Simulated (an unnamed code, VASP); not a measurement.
One calculation of LiF, two programs

```
Li F
1.0
     3.94148    0.00000    0.00000
     0.00000    3.94148    0.00000
     0.00000    0.00000    3.94148
Li F
3 3
Direct
  0.00000 0.50000 0.00000
  0.00000 0.00000 0.50000
  0.50000 0.00000 0.00000
  0.50000 0.00000 0.50000
  0.50000 0.50000 0.00000
  0.00000 0.50000 0.50000
```

Alike in both runs: functional PBE; k mesh 6 × 6 × 6; occupations gaussian, width 0.02 eV; no spin polarisation.

The unnamed code relaxed the structure, and its values are those at the end. VASP's run is a single point on that final structure, the one shown.

|  | VASP | unnamed code |
| --- | --- | --- |
| version | VASP 6.6.1 | unnamed code |
| potentials or method | VASP PAW PBE potentials, release 64 (Li_sv, F) | scalar-relativistic, plane waves, PAW |
| plane-wave cutoff (eV) | 520 | 420 |
| valence electrons in the cell | 30 | 30 |

|  | VASP | unnamed code | unnamed code less VASP |
| --- | --- | --- | --- |
| gap on the k mesh at the Fermi level (eV) | 3.33 | 3.36 | +0.028 |
| least direct gap on the mesh (eV) | 3.33 | 3.36 | +0.028 |

With one functional, cell and mesh, what is left measures potentials, basis and numerics.

Noted on VASP's run: the cutoff is under 1.25 times that of the potentials, so the pressure is a little rough.

How long it took:

- unnamed code: 16 s of wall time on 1 thread of an Intel Xeon at 2.5 GHz (Skylake/Cascade Lake), started by `dft run input.yaml --threads 1 --pin off --max-ram 2560MiB --backend cpu --events-out ev --progress --plain --runs-dir out`.

Each run was timed once on a shared host, so it is rough. The unnamed code's time covers its whole relaxation, of 4 steps. The unnamed code was a development build.
